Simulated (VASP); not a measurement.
Here is a VASP 6.6.1 calculation.

INCAR

```
PREC = Accurate
ENCUT = 520
EDIFF = 1E-6
ISMEAR = 0
SIGMA = 0.01
LREAL = F
LASPH = T
NELM = 100
ALGO = Normal
ISIF = 2
LWAVE = F
LCHARG = F
GGA = CA
NBANDS = 27
```

File KPOINTS:

```
Automatic mesh
0
Gamma
  8 6 12
```

Contents of POSCAR:

```
FeAs2
1.0
    5.0779102904      0.0000000000      0.0000000000
    0.0000000000      5.6925387742      0.0000000000
    0.0000000000      0.0000000000      2.7080121688
Fe As
2 4
Direct
    0.0000000000      0.0000000000      0.0000000000
    0.5000000000      0.5000000000      0.5000000000
    0.1777359637      0.3597815260      0.0000000000
    0.8222640363      0.6402184740      0.0000000000
    0.6777359637      0.1402184740      0.5000000000
    0.3222640363      0.8597815260      0.5000000000
```

Potentials or basis: VASP PAW LDA potentials, release 64 (Fe, As).

Launch:

```bash
$ cat potpaw_LDA.64/Fe/POTCAR potpaw_LDA.64/As/POTCAR > POTCAR
$ mpirun -np 1 vasp_std > vasp.out
```

Task: Predict the largest force.

Result: 0.048 eV/Å.

Task: What does it give for the pressure?

Result: 20.7 GPa.

Task: What does it give for the band gap on the k mesh?

Result: 0.21 eV (least direct gap 0.61 eV).

Stress tensor (GPa, compression positive):
```
20.78  0.00  0.00
 0.00 20.64  0.00
 0.00  0.00 20.56
```

Caveat: the cell stands under pressure. Spin polarisation is off, so any magnetic state and its effect on volume and gap are missing.

Run time: the LDA single point behind this (6 atoms in its input) took 11 min (wall time) on one MPI rank of Intel Xeon 8259CL. The host was shared with other jobs.
